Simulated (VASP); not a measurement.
# LiBe16 (a cell with a defect) in VASP: notebook, part 2 of 2

VASP 6.6.1. The steps go on from the part before.

### 5 Single point, PBE

File INCAR:

```
PREC     = Accurate       # precision mode
ENCUT    = 520            # plane-wave cutoff, eV
EDIFF    = 1E-6           # SCF threshold, eV
ISMEAR   = 0              # smearing method
SIGMA    = 0.1            # smearing width, eV
LREAL    = Auto         
LASPH    = True           # aspherical terms in the spheres
NELM     = 80             # most SCF steps
ALGO     = Normal         # electronic algorithm
ISIF     = 2              # what is computed and relaxed
LWAVE    = False          # write WAVECAR
LCHARG   = False          # write CHGCAR
GGA      = PE             # functional
NBANDS   = 32             # bands
```

File KPOINTS:

```
regular mesh
0
Gamma
  4 4 3
```

File POSCAR:

```
LiBe16
1.0
   -2.2900000000     -3.9663960000      0.0000000000
    3.4350000000     -1.9831980000      0.0000000000
    0.0000000000      0.0000000000      7.1768600000
Be Li
16 1
Direct
    0.7552544152      0.4858828561      0.0377548120
    0.4992540075      0.3269183922      0.2609578562
    0.7494452694      0.4687349831      0.5292462163
    0.5412488488      0.5266084028      0.7980470568
    0.5013756988     -0.0329763172     -0.0125390491
    0.2511139663      0.8237400241      0.2420070895
    0.5083622706     -0.0407619797      0.4737439493
    0.1757568766      0.7434888639      0.7506427602
    0.2438635732      0.4707777533      0.0134153376
   -0.0031063696      0.3265488831      0.2629194383
    0.2499878462      0.5047671522      0.4901592061
   -0.0589561529      0.3433870189      0.7883702622
   -0.0018217437     -0.0131440446      0.0028683853
    0.7500482363      0.8334027543      0.2466177409
    0.0070732282     -0.0152356063      0.4877896462
    0.7582881275      0.9128901927      0.7288307143
    0.3271058897      0.1658772889      0.7086941922
```

Potentials or basis: VASP PAW PBE potentials, release 64 (Be, Li_sv).

Command:

```sh
> cat potpaw_PBE.64/Be/POTCAR potpaw_PBE.64/Li_sv/POTCAR > POTCAR
> mpirun -np 1 vasp_std > vasp.out
```

OUTCAR:

```text
PREC = Accurate
   ENCUT = 520
   EDIFF = 1E-6
   ISMEAR = 0
   LREAL = Auto
   LASPH = True
   NELM = 80
   ISIF = 2
   GGA = PE

 ion  position               nearest neighbor table
   1  0.755  0.486  0.038-   4 1.99  14 2.04  10 2.06  12 2.06   2 2.08   9 2.25   5 2.26  13 2.28
                            13 2.29   9 2.35
   2  0.499  0.327  0.261-   1 2.08   7 2.11  11 2.12   9 2.20  14 2.27   6 2.28  10 2.28   6 2.30
                            10 2.30   3 2.31  14 2.32
   3  0.749  0.469  0.529-  12 2.12   4 2.16  16 2.27   7 2.27  15 2.27  10 2.29  11 2.31   2 2.31
                            11 2.31   7 2.34  15 2.38
   4  0.541  0.527  0.798-  17 1.85  16 1.89   8 1.91  12 1.97   1 1.99   9 2.07   3 2.16   5 2.22
[... 17 lines left out ...]
  13  0.998  0.987  0.003-  12 2.11   6 2.17  14 2.17   8 2.21   9 2.23  16 2.27   5 2.28   1 2.28
                             1 2.29  10 2.30   5 2.31   9 2.34
  14  0.750  0.833  0.247-   7 2.03   1 2.04  13 2.17  15 2.18   5 2.24  10 2.26   2 2.27   6 2.29
                             6 2.30  10 2.31   2 2.32
  15  0.007  0.985  0.488-  16 2.09  10 2.11  14 2.18   6 2.18  11 2.21   8 2.25   3 2.27  17 2.28
                             7 2.29   7 2.30  11 2.34   3 2.38
  16  0.758  0.913  0.729-   4 1.89  12 1.95   8 2.03  15 2.09   7 2.17   5 2.21  17 2.22   3 2.27
                            13 2.27
[... 233 lines left out ...]
      6       1.1612      2.00000
[... 757 lines left out ...]
     28      13.3983      0.00000
     29      13.5200      0.00000

 [... further k-points ...]

 [bands above 29 left out]

------------------------ aborting loop because EDIFF is reached ----------------------------------------

  FORCE on cell =-STRESS in cart. coord.  units (eV):
  Direction    XX          YY          ZZ          XY          YZ          ZX
  --------------------------------------------------------------------------------------
  -------------------------------------------------------------------------------------
  Total        8.6560385      9.0974188     12.4164513     -2.7189416      0.6981431      0.8570460
  in kB      106.3735713    111.7976681    152.5850720    -33.4129210      8.5794412     10.5321897
  external PRESSURE =     123.5854371 kB  Pullay stress =       0.0000000 kB

 VOLUME and BASIS-vectors are now :
 -----------------------------------------------------------------------------
  energy-cutoff  :      520.00
  volume of cell :      130.38
      direct lattice vectors                 reciprocal lattice vectors
    -2.290000000 -3.966396000  0.000000000    -0.109170306 -0.189088533  0.000000000
     3.435000000 -1.983198000  0.000000000     0.218340611 -0.126059022  0.000000000
     0.000000000  0.000000000  7.176860000     0.000000000  0.000000000  0.139336702

 POSITION                                       TOTAL-FORCE (eV/Angst)
 -----------------------------------------------------------------------------------
     -0.06053     -3.95924      0.27096        -0.005152     -0.027683     -0.012580
     -0.02033     -2.62858      1.87286        -0.039087      0.035947     -0.026262
     -0.10612     -3.90219      3.79833         0.026489      0.001870     -0.059966
      0.56944     -3.19118      5.72747         0.270267     -0.182529      0.004817
      2.17358     -3.90645      7.08687        -0.032547     -0.011879     -0.008322
      2.25450     -2.62966      1.73685        -0.042084      0.043381     -0.020396
[... 9 lines left out ...]
      1.39930     -4.81811      5.23072         0.044998     -0.064872     -0.028764
     -0.17928     -1.62640      5.08620        -0.119424     -0.180220      0.296516
 -----------------------------------------------------------------------------------
    total drift:                                0.003028      0.003656     -0.004337

  FREE ENERGIE OF THE ION-ELECTRON SYSTEM (eV)
  ---------------------------------------------------
  free  energy   TOTEN  =       -57.2571252647 eV

  energy  without entropy=      -57.2454726605  energy(sigma->0) =      -57.25129896
```

Wall time 2 min (1 thread of Intel Xeon 6975P-C (Granite Rapids), shared host); peak memory 0.26 GiB.

What came out:

```
Free energy            : -57.2571 eV
Largest force          : 0.367 eV/Å
Band gap on the k mesh : zero (an odd number of electrons rules out a gap without spin polarisation)
```

Forces in eV/Å, atoms in the order of the input:
```
Be  -0.005 -0.028 -0.013
Be  -0.039  0.036 -0.026
Be   0.026  0.002 -0.060
Be   0.270 -0.183  0.005
Be  -0.033 -0.012 -0.008
Be  -0.042  0.043 -0.020
Be   0.005  0.095  0.032
Be   0.040  0.183 -0.095
Be  -0.027  0.013 -0.067
Be  -0.024  0.033 -0.074
Be  -0.087  0.151  0.006
Be  -0.046  0.079 -0.078
Be  -0.006 -0.014  0.019
Be  -0.017 -0.023  0.050
Be   0.060 -0.131  0.062
Be   0.045 -0.065 -0.029
Li  -0.119 -0.180  0.297
```

Levels at points of the mesh, in eV from the Fermi level:
```csv
k point,band 14,band 15,band 16,band 17,band 18,band 19,band 20,band 21
"(0.00, 0.00, 0.00)",-3.41,-3.10,-0.77,-0.44,0.32,0.69,0.84,1.60
"(0.50, 0.00, 0.00)",-2.09,-2.07,-1.59,-0.88,-0.29,-0.16,0.41,0.65
"(0.00, 0.50, 0.00)",-3.51,-3.01,-2.56,-2.03,-0.22,0.47,1.26,1.40
"(0.50, 0.50, 0.00)",-1.21,-0.94,-0.88,-0.07,0.45,0.84,1.01,1.80
```

Caveat: the k points lie up to 0.40 Å⁻¹ apart, too coarse for converged energies and pressures of a metal; the cutoff is under 1.25 times the usual one of these potentials, so pressure, stress and relaxed cells hold a basis-set (Pulay) error.

### 6 Overview

| cell | gap on the mesh (eV) | largest force (eV/Å) |
| --- | --- | --- |
| as given, atomic positions A | none | 0.85 |
| as given, atomic positions B | none | 0.51 |
| as given, atomic positions C | none | 0.37 |
| as given, atomic positions D | none | 0.37 |

Alike in all rows: task single point; level PBE; potentials or basis VASP PAW PBE potentials, release 64 (Be, Li_sv); no spin polarisation; k mesh 4 × 4 × 3; cutoff (eV) 520; smearing gaussian 0.1 eV.

Caveats: all runs use coarse meshes; the cutoff is under 1.25 times the usual one of these potentials, so pressure, stress and relaxed cells hold a basis-set (Pulay) error.

Total energies depend on the potentials used, so only differences within one code and one set of settings carry meaning.
